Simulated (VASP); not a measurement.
Write the native input for VASP 6.6.1 that does the following.

```yaml
Task: single point
Functional: PBE
Potentials_or_basis: VASP PAW PBE potentials, release 64 (B, N)
Cutoff: 600 eV
k_mesh: 1 × 1 × 1, shifted
Occupations: gaussian, width 0.01 eV
Spin: no spin polarisation
Dipole_correction: no
Further_INCAR_settings: LREAL = Auto; ALGO = Normal; EDIFF = 1e-06; NBANDS = 96
```

The structure of BN lies in POSCAR:

```
BN
1.0
    7.4650312800      0.0000000000      0.0000000000
   -3.7325156400      6.4649067300      0.0000000000
    0.0000000000      0.0000000000      6.4954828800
B N
18 18
Direct
    0.1111968464      0.2221364870      0.2500000000
    0.2221364870      0.1111968464      0.7500000000
    0.1111968464      0.5554698203      0.2500000000
    0.2221364870      0.4445301797      0.7500000000
    0.1111968464      0.8888031536      0.2500000000
    0.2221364870      0.7778635130      0.7500000000
    0.4445301797      0.2221364870      0.2500000000
    0.5554698203      0.1111968464      0.7500000000
    0.4445301797      0.5554698203      0.2500000000
    0.5554698203      0.4445301797      0.7500000000
    0.4445301797      0.8888031536      0.2500000000
    0.5554698203      0.7778635130      0.7500000000
    0.7778635130      0.2221364870      0.2500000000
    0.8888031536      0.1111968464      0.7500000000
    0.7778635130      0.5554698203      0.2500000000
    0.8888031536      0.4445301797      0.7500000000
    0.7778635130      0.8888031536      0.2500000000
    0.8888031536      0.7778635130      0.7500000000
    0.1114069254      0.2219264080      0.7500000000
    0.2219264080      0.1114069254      0.2500000000
    0.1114069254      0.5552597413      0.7500000000
    0.2219264080      0.4447402587      0.2500000000
    0.1114069254      0.8885930746      0.7500000000
    0.2219264080      0.7780735920      0.2500000000
    0.4447402587      0.2219264080      0.7500000000
    0.5552597413      0.1114069254      0.2500000000
    0.4447402587      0.5552597413      0.7500000000
    0.5552597413      0.4447402587      0.2500000000
    0.4447402587      0.8885930746      0.7500000000
    0.5552597413      0.7780735920      0.2500000000
    0.7780735920      0.2219264080      0.7500000000
    0.8885930746      0.1114069254      0.2500000000
    0.7780735920      0.5552597413      0.7500000000
    0.8885930746      0.4447402587      0.2500000000
    0.7780735920      0.8885930746      0.7500000000
    0.8885930746      0.7780735920      0.2500000000
```

The input as run:

INCAR

```
SYSTEM = BN
PREC     = Accurate       ! precision mode
ENCUT    = 600            ! plane-wave cutoff, eV
EDIFF    = 1E-6           ! SCF threshold, eV
ISMEAR   = 0              ! smearing method
SIGMA    = 0.01           ! smearing width, eV
LREAL    = Auto         
LASPH    = .True.         ! aspherical terms in the spheres
NELM     = 120            ! most SCF steps
ALGO     = Normal         ! electronic algorithm
ISIF     = 2              ! what is computed and relaxed
LWAVE    = .False.        ! write WAVECAR
LCHARG   = .True.         ! write CHGCAR
GGA      = PE             ! functional
LELF     = .True.         ! ELF
LVHAR    = .True.       
NBANDS   = 96             ! bands
GGA_COMPAT= .False.
```

KPOINTS

```
Automatic mesh
0
Gamma
  1 1 1
  0.25 0.25 0.25
```

Potentials or basis: VASP PAW PBE potentials, release 64 (B, N).

Run with:

```console
$ cat potpaw_PBE.64/B/POTCAR potpaw_PBE.64/N/POTCAR > POTCAR
$ mpirun -np 1 vasp_std > vasp.out
```

Results of the run:

```json
{
 "Pressure": "8.6 GPa",
 "Largest force": "0.216 eV/Å",
 "Band gap on the k mesh": "4.80 eV"
}
```

Caveat: the stress differs along the axes, from 4 to 11 GPa; a shifted mesh leaves out Γ, where band edges can lie; this functional lacks dispersion, which binds layers or chains, so the pressure and a relaxed spacing across them are unreliable.

Wall time 3.2 min on 1 thread of Intel Xeon 8481C, with other jobs on the host, peak memory 0.44 GiB.
